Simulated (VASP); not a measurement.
# InP (Fm-3m) in VASP: a series of runs, part 2 of 2

VASP 6.6.1. Earlier steps stand in the parts before.

## 3. Relaxation of cell and atoms, PBE

This run uses another cell than the first one, of 21.22 Å³/atom.

The input, INCAR:

```
SYSTEM = InP
PREC = Accurate ; ENCUT = 600
EDIFF = 1E-7 ; ISMEAR = 0
SIGMA = 0.1 ; LREAL = .False.
LASPH = .True. ; NELM = 80
ALGO = Normal ; ISIF = 3
LWAVE = .False. ; LCHARG = .False.
GGA = PE ; IBRION = 2
NSW = 100 ; EDIFFG = -0.005
```

The input, KPOINTS:

```
Automatic mesh
0
Gamma
  14 14 14
  0 0 0
```

The input, POSCAR:

```
InP
1.0
    0.0000000000      2.7684979508      2.7684979508
    2.7684979508      0.0000000000      2.7684979508
    2.7684979508      2.7684979508      0.0000000000
In P
1 1
Direct
    0.0000000000      0.0000000000      0.0000000000
    0.5000000000      0.5000000000      0.5000000000
```

Potentials or basis: VASP PAW PBE potentials, release 64 (In_d, P).

Started as:

```bash
$ cat potpaw_PBE.64/In_d/POTCAR potpaw_PBE.64/P/POTCAR > POTCAR
$ mpirun -np 1 vasp_std > vasp.out
```

OUTCAR:

```text
SYSTEM = InP
   PREC = Accurate
   ENCUT = 600
   EDIFF = 1E-7
   ISMEAR = 0
   LREAL = .False.
   LASPH = .True.
   NELM = 80
   ISIF = 3
   GGA = PE
   IBRION = 2
   NSW = 100
   EDIFFG = -0.005

 ion  position               nearest neighbor table
   1  0.000  0.000  0.000-   2 2.77   2 2.77   2 2.77   2 2.77   2 2.77   2 2.77
   2  0.500  0.500  0.500-   1 2.77   1 2.77   1 2.77   1 2.77   1 2.77   1 2.77

  LATTYP: Found a face centered cubic cell.
 ALAT       =     5.5369959016

  Lattice vectors:

 A1 = (   0.0000000000,   2.7684979508,   2.7684979508)
 A2 = (   2.7684979508,   0.0000000000,   2.7684979508)
 A3 = (   2.7684979508,   2.7684979508,   0.0000000000)

Analysis of symmetry for initial positions (statically):
=====================================================================
 Subroutine PRICEL returns:
 Original cell was already a primitive cell.

 Routine SETGRP: Setting up the symmetry group for a
 face centered cubic supercell.

 Subroutine GETGRP returns: Found 48 space group operations
 (whereof 48 operations were pure point group operations)
 out of a pool of 48 trial point group operations.

The static configuration has the point symmetry O_h .

Analysis of symmetry for dynamics (positions and initial velocities):
=====================================================================
 Subroutine PRICEL returns:
 Original cell was already a primitive cell.

 Routine SETGRP: Setting up the symmetry group for a
 face centered cubic supercell.

 Subroutine GETGRP returns: Found 48 space group operations
 (whereof 48 operations were pure point group operations)
 out of a pool of 48 trial point group operations.

The dynamic configuration has the point symmetry O_h .

 Subroutine INISYM returns: Found 48 space group operations
 (whereof 48 operations are pure point group operations),
 and found     1 'primitive' translations

----------------------------------------------------------------------------------------

                                     Primitive cell

  volume of cell :      42.4388

  direct lattice vectors                    reciprocal lattice vectors
     0.000000000  2.768497951  2.768497951    -0.180603348  0.180603348  0.180603348
     2.768497951  0.000000000  2.768497951     0.180603348 -0.180603348  0.180603348
     2.768497951  2.768497951  0.000000000     0.180603348  0.180603348 -0.180603348

  length of vectors
     3.915247349  3.915247349  3.915247349     0.312814175  0.312814175  0.312814175

  position of ions in fractional coordinates (direct lattice)
     0.000000000  0.000000000  0.000000000
     0.500000000  0.500000000  0.500000000

  ion indices of the primitive-cell ions
   primitive index   ion index
                 1           1
                 2           2

----------------------------------------------------------------------------------------

 KPOINTS: Automatic mesh

Automatic generation of k-mesh.
 Grid dimensions read from file:
 generate k-points for:   14   14   14

 Generating k-lattice:

  Cartesian coordinates                     Fractional coordinates (reciprocal lattice)
    -0.012900239  0.012900239  0.012900239     0.071428571  0.000000000  0.000000000
     0.012900239 -0.012900239  0.012900239     0.000000000  0.071428571  0.000000000
[... 52 lines left out ...]
   ISPIN  =      1    spin polarized calculation?
   LNONCOLLINEAR =      F non collinear calculations
   LSORBIT =      F    spin-orbit coupling
   LASPH  =      T    aspherical Exc in radial PAW
   ENCUT  =  600.0 eV  44.10 Ry    6.64 a.u.   7.82  7.82  7.82*2*pi/ulx,y,z
   NELM   =     80;   NELMIN=  2; NELMDL= -5     # of ELM steps
   EDIFF  = 0.1E-06   stopping-criterion for ELM
   LREAL  =      F    real-space projection
   EDIFFG = -.5E-02   stopping-criterion for IOM
   NSW    =    100    number of steps for IOM
   IBRION =      2    ionic relax: 0-MD 1-quasi-New 2-CG
   NFREE  =      1    steps in history (QN), initial steepest desc. (CG)
   ISIF   =      3    stress and relaxation
   ISYM   =      2    0-nonsym 1-usesym 2-fastsym
   POTIM  = 0.5000    time-step for ionic-motion
   TEBEG  =    0.0;   TEEND  =   0.0 temperature during run
   PSTRESS=    0.0 pullay stress
   NELECT =      18.0000    total number of electrons
   NUPDOWN=      -1.0000    fix difference up-down
   EMIN   =  10.00;   EMAX   =-10.00  energy-range for DOS
   EFERMI =   0.00;   METHOD = LEGACY
   ISMEAR =     0;   SIGMA  =   0.10  broadening in eV -4-tet -1-fermi 0-gaus
   EFERMI_NEDOS =   21; number of points for ismear=-14 and -15
   IALGO  =     38    algorithm
   IMIX   =      4    mixing-type and parameters
     AMIX     =   0.40;   BMIX     =  1.00
     AMIX_MAG =   1.60;   BMIX_MAG =  1.00
  volume/ion in A,a.u.               =      21.22       143.20
  Fermi-wavevector in a.u.,A,eV,Ry     =   1.230018  2.324397 20.584856  1.512944
  Thomas-Fermi vector in A             =   2.364883
   LORBIT       =      0    0 simple, 1 ext, 2 COOP (PROOUT), +10 PAW based schemes
   GGA     = PE    functional components
   LHFCALC =     F    Hartree Fock is set to
   AEXX    =    0.0000 exact exchange contribution
   IVDW    =     0    specifies the selected vdW correction
   LEPSILON=     F    determine dielectric tensor
   LRPA    =     F    only Hartree local field effects (RPA)
 conjugate gradient relaxation of ions
 non-spin polarized calculation
 Gauss-broadening in eV      SIGMA  =   0.10
  energy-cutoff  :      600.00
  volume of cell :       42.44
 maximum number of plane-waves:      1428
   NGX = 15   NGY = 15   NGZ = 15

--------------------------------------- Ionic step        1  -------------------------------------------

 number of electron      17.9999997 magnetization

 Free energy of the ion-electron system (eV)
  ---------------------------------------------------
  ext. energy  EPLUGINS =         0.00000000
  ---------------------------------------------------
  free energy    TOTEN  =        -7.91811255 eV

  energy without entropy =       -7.91159871  energy(sigma->0) =       -7.91485563

------------------------ aborting loop because EDIFF is reached ----------------------------------------

  FORCE on cell =-STRESS in cart. coord.  units (eV):
  Direction    XX          YY          ZZ          XY          YZ          ZX
  --------------------------------------------------------------------------------------
  -------------------------------------------------------------------------------------
  Total        0.0384571      0.0384571      0.0384571      0.0000000      0.0000000      0.0000000
  in kB        1.4518611      1.4518611      1.4518611      0.0000000      0.0000000      0.0000000
  external PRESSURE =       1.4518611 kB  Pullay stress =       0.0000000 kB
[... 59 lines left out ...]
--------------------------------------- Ionic step        3  -------------------------------------------

 number of electron      17.9999998 magnetization

 Free energy of the ion-electron system (eV)
  ---------------------------------------------------
  ext. energy  EPLUGINS =         0.00000000
  ---------------------------------------------------
  free energy    TOTEN  =        -7.91814733 eV

  energy without entropy =       -7.91162177  energy(sigma->0) =       -7.91488455

 E-fermi :   6.9817     XC(G=0): -10.3897

 val. band max:        6.9697390432   @ k =   0.5000   0.3571   0.0714
 cond. band min:       6.9902910707   @ k =  -0.3571   0.1429   0.0000
 fundamental gap:      0.0205520275
 Fermi energy:         6.9817010686

 k-point     1 :       0.0000    0.0000    0.0000
  band No.  band energies     occupation
      1      -7.1896      2.00000
      2      -7.1896      2.00000
      3      -7.1697      2.00000
      4      -7.1697      2.00000
      5      -7.1697      2.00000
      6      -4.9831      2.00000
      7       6.7353      1.99951
      8       6.7353      1.99951
      9       6.7353      1.99951
     10       7.5308      0.00000
     11      14.1195      0.00000
     12      14.1195      0.00000
     13      14.1195      0.00000
[... 354 lines left out ...]
  band No.  band energies     occupation
      1      -7.2688      2.00000
      2      -7.1916      2.00000
      3      -7.1822      2.00000
      4      -7.1307      2.00000
      5      -7.1171      2.00000
      6      -4.0470      2.00000
      7       3.2575      2.00000
      8       6.0334      2.00000
      9       6.3160      2.00000
     10       9.3155      0.00000
     11      11.5467      0.00000
     12      12.6709      0.00000
     13      13.4691      0.00000

 [... further k-points ...]

------------------------ aborting loop because EDIFF is reached ----------------------------------------

  FORCE on cell =-STRESS in cart. coord.  units (eV):
  Direction    XX          YY          ZZ          XY          YZ          ZX
  --------------------------------------------------------------------------------------
  -------------------------------------------------------------------------------------
  Total        0.0017309      0.0017309      0.0017309     -0.0000000     -0.0000000      0.0000000
  in kB        0.0652259      0.0652259      0.0652259     -0.0000000     -0.0000000      0.0000000
  external PRESSURE =       0.0652259 kB  Pullay stress =       0.0000000 kB
[... 17 lines left out ...]
  FREE ENERGIE OF THE ION-ELECTRON SYSTEM (eV)
  ---------------------------------------------------
  free  energy   TOTEN  =        -7.9181473270 eV

  energy  without entropy=       -7.9116217672  energy(sigma->0) =       -7.91488455

 reached required accuracy - stopping structural energy minimisation
```

OSZICAR:

```text
N       E                     dE             d eps       ncg     rms          rms(c)
DAV:   1     0.116233325167E+03    0.11623E+03   -0.95729E+03  2747   0.181E+03
DAV:   2    -0.383513648648E+00   -0.11662E+03   -0.11298E+03  2854   0.360E+02
DAV:   3    -0.801836795544E+01   -0.76349E+01   -0.74372E+01  3547   0.915E+01
[... 26 lines left out ...]
DAV:   4    -0.791814591496E+01   -0.56016E-06   -0.19996E-06  2884   0.152E-02    0.929E-03
DAV:   5    -0.791814686750E+01   -0.95254E-06   -0.22986E-07  2876   0.568E-03    0.329E-03
DAV:   6    -0.791814751203E+01   -0.64452E-06   -0.90927E-08  2007   0.379E-03    0.950E-04
DAV:   7    -0.791814736675E+01    0.14527E-06   -0.23316E-08  1457   0.323E-03    0.258E-04
DAV:   8    -0.791814732696E+01    0.39789E-07   -0.87376E-09  1457   0.160E-03
   3 F= -.79181473E+01 E0= -.79148845E+01  d E =-.347774E-04
```

Run time: 48 s. Hardware: 1 thread of Intel Xeon 6975P-C (Granite Rapids), shared host; peak memory 0.23 GiB.

What came out:

| Quantity | Value |
| --- | --- |
| Free energy | -7.9181 eV |
| Relaxed volume | 21.26 Å³/atom |
| Relaxed cell | a = 3.918 Å, b = 3.918 Å, c = 3.918 Å, α = 60.00°, β = 60.00°, γ = 60.00° |
| Space group after relaxing (to 0.1 Å) | Fm-3m (No. 225) |
| Energy gained by relaxing | 0.0 meV/atom |
| Ionic steps | 3 |
| Pressure after relaxing | 0.0 GPa |
| Band gap on the k mesh | zero (bands 9 and 10 overlap by 2.63 eV) |

Final structure:
```xyz
2
Lattice="0.0000 2.7702 2.7702 2.7702 0.0000 2.7702 2.7702 2.7702 0.0000" Properties=species:S:1:pos:R:3 pbc="T T T"
In    0.0000    0.0000    0.0000
P     2.7702    2.7702    2.7702
```

Levels at points of the mesh, in eV from the Fermi level:
```
           k point  band 5  band 6  band 7  band 8  band 9  band 10  band 11  band 12  band 13
(0.00, 0.00, 0.00)  -14.15  -11.96   -0.25   -0.25   -0.25     0.55     7.14     7.14     7.14
(0.50, 0.00, 0.00)  -14.07   -9.90   -6.58    0.18    0.18     2.53     3.45     3.45     5.22
(0.50, 0.50, 0.00)  -14.04   -8.80   -4.90   -2.46   -2.29    -2.29     3.88     9.89     9.89
```

Caveat: spin-orbit coupling is left out, which moves the levels of the heavy elements.

The gap in the log of VASP goes by the Fermi energy; the results here count the filled bands.